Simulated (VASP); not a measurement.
# Al in VASP: single point with PBE

Aim: the single point of Al with PBE.

All numbers are computed with VASP 6.6.1; they aren't measurements. Logs are shortened: lines on timing, memory, paths and dates and some standing lists are left out, and cuts for length are marked.

## Step 1: The cell of the first run

The cell holds a slab with vacuum, 1 atom: a = 5.235 Å, b = 5.235 Å, c = 26.834 Å, α = 90.00°, β = 90.00°, γ = 109.47°.

## Step 2: Single point, PBE, collinear spin

Input file INCAR:

```
PREC = Accurate
ENCUT = 400
EDIFF = 1E-6
ISMEAR = 0
SIGMA = 0.1
LREAL = F
LASPH = T
NELM = 200
ALGO = Normal
ISIF = 2
LWAVE = F
LCHARG = F
ISPIN = 2
MAGMOM = 1
LORBIT = 11
LDIPOL = T
IDIPOL = 3
DIPOL = 0.5 0.5 0.636
GGA = PE
NBANDS = 12
GGA_COMPAT = F
NELMDL = -8
```

Input file KPOINTS:

```
regular mesh
0
Gamma
  5 5 1
```

Input file POSCAR:

```
Al
1.0
    5.2351235700      0.0000000000      0.0000000000
   -1.7450411900      4.9357218300      0.0000000000
    0.0000000000      0.0000000000     26.8344605037
Al
1
Direct
    0.5000000000      0.0000000000      0.6360696037
```

Potentials or basis: VASP PAW PBE potentials, release 64 (Al).

Command:

```console
> cat potpaw_PBE.64/Al/POTCAR > POTCAR
> mpirun -np 1 vasp_std > vasp.out
```

OUTCAR:

```text
PREC = Accurate
   ENCUT = 400
   EDIFF = 1E-6
   ISMEAR = 0
   LREAL = F
   LASPH = T
   NELM = 200
   ISIF = 2
   ISPIN = 2
   LORBIT = 11
   GGA = PE
   NELMDL = -8

 ion  position               nearest neighbor table
   1  0.500  0.000  0.636-

  LATTYP: Found a base centered orthorhombic cell.
 ALAT       =     6.0450000002
 B/A-ratio  =     1.4142135629
 C/A-ratio  =     4.4391167085

  Lattice vectors:

 A1 = (   5.2351235700,   0.0000000000,   0.0000000000)
 A2 = (  -1.7450411900,   4.9357218300,   0.0000000000)
 A3 = (   0.0000000000,   0.0000000000,  26.8344605037)

Analysis of symmetry for initial positions (statically):
=====================================================================
 Subroutine PRICEL returns:
 Original cell was already a primitive cell.

 Routine SETGRP: Setting up the symmetry group for a
 base centered orthorhombic supercell.

 Subroutine GETGRP returns: Found  8 space group operations
 (whereof  2 operations were pure point group operations)
 out of a pool of  8 trial point group operations.

The static configuration has the point symmetry C_2 .
 The point group associated with its full space group is D_2h.

Analysis of symmetry for dynamics (positions and initial velocities):
=====================================================================
 Subroutine PRICEL returns:
 Original cell was already a primitive cell.

 Routine SETGRP: Setting up the symmetry group for a
 base centered orthorhombic supercell.

 Subroutine GETGRP returns: Found  8 space group operations
 (whereof  2 operations were pure point group operations)
 out of a pool of  8 trial point group operations.

The dynamic configuration has the point symmetry C_2 .
 The point group associated with its full space group is D_2h.

Analysis of structural, dynamic, and magnetic symmetry:
=====================================================================
 Subroutine PRICEL returns:
 Original cell was already a primitive cell.

 Routine SETGRP: Setting up the symmetry group for a
 base centered orthorhombic supercell.

 Subroutine GETGRP returns: Found  8 space group operations
 (whereof  2 operations were pure point group operations)
 out of a pool of  8 trial point group operations.

The overall configuration has the point symmetry C_2 .
 The point group associated with its full space group is D_2h.

 Subroutine INISYM returns: Found  8 space group operations
 (whereof  2 operations are pure point group operations),
 and found     1 'primitive' translations

----------------------------------------------------------------------------------------

                                     Primitive cell

  volume of cell :     693.3787

  direct lattice vectors                    reciprocal lattice vectors
     5.235123570  0.000000000  0.000000000     0.191017459  0.067534870  0.000000000
    -1.745041190  4.935721830  0.000000000     0.000000000  0.202604611  0.000000000
     0.000000000  0.000000000 26.834460504     0.000000000  0.000000000  0.037265515

  length of vectors
     5.235123570  5.235123565 26.834460504     0.202604611  0.202604611  0.037265515

  position of ions in fractional coordinates (direct lattice)
     0.500000000  0.000000000  0.636069604

  ion indices of the primitive-cell ions
   primitive index   ion index
                 1           1

----------------------------------------------------------------------------------------

 KPOINTS: regular mesh

Automatic generation of k-mesh.
 Grid dimensions read from file:
 generate k-points for:    5    5    1

 Generating k-lattice:

  Cartesian coordinates                     Fractional coordinates (reciprocal lattice)
     0.038203492  0.013506974  0.000000000     0.200000000  0.000000000  0.000000000
     0.000000000  0.040520922  0.000000000     0.000000000  0.200000000  0.000000000
     0.000000000  0.000000000  0.037265515     0.000000000  0.000000000  1.000000000

  Length of vectors
     0.040520922  0.040520922  0.037265515

  Shift w.r.t. Gamma in fractional coordinates (k-lattice)
     0.000000000  0.000000000  0.000000000

 Subroutine IBZKPT returns following result:
[... 21 lines left out ...]
   NGX,Y,Z   is equivalent  to a cutoff of  11.43, 11.43, 11.15 a.u.
   NGXF,Y,Z  is equivalent  to a cutoff of  22.86, 22.86, 22.30 a.u.
 SYSTEM =  unknown system
   PREC   = accura    normal or accurate (medium, high low for compatibility)
   ISTART =      0    job   : 0-new  1-cont  2-samecut
   ICHARG =      2    charge: 1-file 2-atom 10-const
   ISPIN  =      2    spin polarized calculation?
   LNONCOLLINEAR =      F non collinear calculations
   LSORBIT =      F    spin-orbit coupling
   LASPH  =      T    aspherical Exc in radial PAW
   ENCUT  =  400.0 eV  29.40 Ry    5.42 a.u.   8.54  8.54 43.76*2*pi/ulx,y,z
   NELM   =    200;   NELMIN=  2; NELMDL= -8     # of ELM steps
   EDIFF  = 0.1E-05   stopping-criterion for ELM
   LREAL  =      F    real-space projection
   EDIFFG = 0.1E-04   stopping-criterion for IOM
   NSW    =      0    number of steps for IOM
   IBRION =     -1    ionic relax: 0-MD 1-quasi-New 2-CG
   NFREE  =      0    steps in history (QN), initial steepest desc. (CG)
   ISIF   =      2    stress and relaxation
   ISYM   =      2    0-nonsym 1-usesym 2-fastsym
   POTIM  = 0.5000    time-step for ionic-motion
   TEBEG  =    0.0;   TEEND  =   0.0 temperature during run
   PSTRESS=    0.0 pullay stress
   NELECT =       3.0000    total number of electrons
   NUPDOWN=      -1.0000    fix difference up-down
   EMIN   =  10.00;   EMAX   =-10.00  energy-range for DOS
   EFERMI =   0.00;   METHOD = LEGACY
   ISMEAR =     0;   SIGMA  =   0.10  broadening in eV -4-tet -1-fermi 0-gaus
   EFERMI_NEDOS =   21; number of points for ismear=-14 and -15
   IALGO  =     38    algorithm
   IMIX   =      4    mixing-type and parameters
     AMIX     =   0.40;   BMIX     =  1.00
     AMIX_MAG =   1.60;   BMIX_MAG =  1.00
  volume/ion in A,a.u.               =     693.38      4679.15
  Fermi-wavevector in a.u.,A,eV,Ry     =   0.266763  0.504108  0.968222  0.071162
  Thomas-Fermi vector in A             =   1.101327
   LORBIT       =     11    0 simple, 1 ext, 2 COOP (PROOUT), +10 PAW based schemes
   GGA     = PE    functional components
   LHFCALC =     F    Hartree Fock is set to
   AEXX    =    0.0000 exact exchange contribution
   IVDW    =     0    specifies the selected vdW correction
   LEPSILON=     F    determine dielectric tensor
   LRPA    =     F    only Hartree local field effects (RPA)
 spin polarized calculation
 Gauss-broadening in eV      SIGMA  =   0.10
  energy-cutoff  :      400.00
  volume of cell :      693.38
 maximum number of plane-waves:     12632
 NGX is ok and might be reduce to    36

 dipolmoment           0.000000      0.000000      0.000000 electrons x Angstroem

 number of electron       3.0000000 magnetization       0.9953300

 dipolmoment           0.000000      0.000000     -0.000000 electrons x Angstroem

 Free energy of the ion-electron system (eV)
  ---------------------------------------------------
  ext. energy  EPLUGINS =         0.00000000
  ---------------------------------------------------
  free energy    TOTEN  =        -0.64008148 eV

  energy without entropy =       -0.63001721  energy(sigma->0) =       -0.63504935

 E-fermi :  -2.7797     XC(G=0):  -0.9623

 val. band max:       -2.7839890464   @ k =  -0.2000   0.2000   0.0000
 cond. band min:      -2.6826993156   @ k =   0.2000   0.2000   0.0000
 fundamental gap:      0.1012897308
 Fermi energy:        -2.7797424420

 spin component 1

 k-point     1 :       0.0000    0.0000    0.0000
  band No.  band energies     occupation
      1      -7.9612      1.00000
      2      -2.9506      0.99217
      3      -2.0131      0.00000
      4      -1.7803      0.00000
      5      -0.3666      0.00000
      6       0.1692      0.00000
      7       0.3650      0.00000
      8       0.7296      0.00000
      9       0.9537      0.00000
     10       1.3555      0.00000
     11       1.8704      0.00000
     12       2.0788      0.00000
[... 106 lines left out ...]
 k-point     9 :      -0.4000    0.4000    0.0000
  band No.  band energies     occupation
      1      -7.6160      1.00000
      2      -3.2915      1.00000
      3      -2.6044      0.00657
      4      -2.4569      0.00000
      5       0.5275      0.00000
      6       0.8477      0.00000
      7       1.1863      0.00000
      8       1.7349      0.00000
      9       1.7443      0.00000
     10       2.3733      0.00000
     11       2.4389      0.00000
     12       2.4680      0.00000
 Fermi energy:        -2.7797424420

 spin component 2

 k-point     1 :       0.0000    0.0000    0.0000
  band No.  band energies     occupation
      1      -7.2692      1.00000
      2      -2.4032      0.00000
      3      -1.1777      0.00000
      4      -0.9485      0.00000
      5       0.0427      0.00000
      6       0.4789      0.00000
      7       0.5357      0.00000
      8       1.0678      0.00000
      9       1.1904      0.00000
     10       1.6534      0.00000
     11       2.3210      0.00000
     12       2.5975      0.00000
[... 106 lines left out ...]
 k-point     9 :      -0.4000    0.4000    0.0000
  band No.  band energies     occupation
      1      -6.9287      1.00000
      2      -2.5295      0.00020
      3      -1.8811      0.00000
      4      -1.7876      0.00000
      5       0.9730      0.00000
      6       1.3002      0.00000
      7       1.6097      0.00000
      8       1.8761      0.00000
      9       2.0179      0.00000
     10       2.6813      0.00000
     11       2.7096      0.00000
     12       2.9587      0.00000

------------------------ aborting loop because EDIFF is reached ----------------------------------------

 vacuum level on the upper side and lower side of the slab       (xc-potential included)        -0.026        -0.026

  FORCE on cell =-STRESS in cart. coord.  units (eV):
  Direction    XX          YY          ZZ          XY          YZ          ZX
  --------------------------------------------------------------------------------------
  -------------------------------------------------------------------------------------
  Total       -0.9400866     -0.8672807     -0.0002097      0.1029631      0.0000000      0.0000000
  in kB       -2.1722408     -2.0040096     -0.0004845      0.2379148      0.0000000      0.0000000
  external PRESSURE =      -1.3922450 kB  Pullay stress =       0.0000000 kB

 VOLUME and BASIS-vectors are now :
 -----------------------------------------------------------------------------
  energy-cutoff  :      400.00
  volume of cell :      693.38
      direct lattice vectors                 reciprocal lattice vectors
     5.235123570  0.000000000  0.000000000     0.191017459  0.067534870  0.000000000
    -1.745041190  4.935721830  0.000000000     0.000000000  0.202604611  0.000000000
     0.000000000  0.000000000 26.834460504     0.000000000  0.000000000  0.037265515

 POSITION                                       TOTAL-FORCE (eV/Angst)
 -----------------------------------------------------------------------------------
      2.61756      0.00000     17.06858         0.000000      0.000000      0.000000
 -----------------------------------------------------------------------------------
    total drift:                               -0.000000     -0.000000      0.000001

  FREE ENERGIE OF THE ION-ELECTRON SYSTEM (eV)
  ---------------------------------------------------
  free  energy   TOTEN  =        -0.6400814779 eV

  energy  without entropy=       -0.6300172145  energy(sigma->0) =       -0.63504935

 vacuum level on the upper side and lower side of the slab         0.263         0.263

 total charge

# of ion       s       p       d       tot
------------------------------------------
    1        0.620   0.125   0.000   0.745

 magnetization (x)

# of ion       s       p       d       tot
------------------------------------------
    1       -0.004   0.124   0.000   0.121
```

Run time: 3.2 min. Hardware: 1 thread of Intel Xeon 8481C, shared host; peak memory 0.71 GiB.

What came out:

```yaml
Free_energy: -0.6401 eV
Band_gap_on_the_k_mesh: zero (filled and empty bands overlap)
Net_moment: 1.00 μB per cell
Site_moments: Al +0.12 μB
Valence_electrons_inside_the_program's_atomic_spheres: Al 0.74
```

Levels at points of the mesh, in eV from the Fermi level:
Spin up:
```
           k point  band 1  band 2  band 3  band 4  band 5  band 6  band 7
(0.00, 0.00, 0.00)   -5.18   -0.17    0.77    1.00    2.41    2.95    3.14
```
Spin down:
```csv
k point,band 1,band 2,band 3,band 4,band 5,band 6
"(0.00, 0.00, 0.00)",-4.49,0.38,1.60,1.83,2.82,3.26
```

The gap in the log of VASP goes by the Fermi energy; the results here count the filled bands.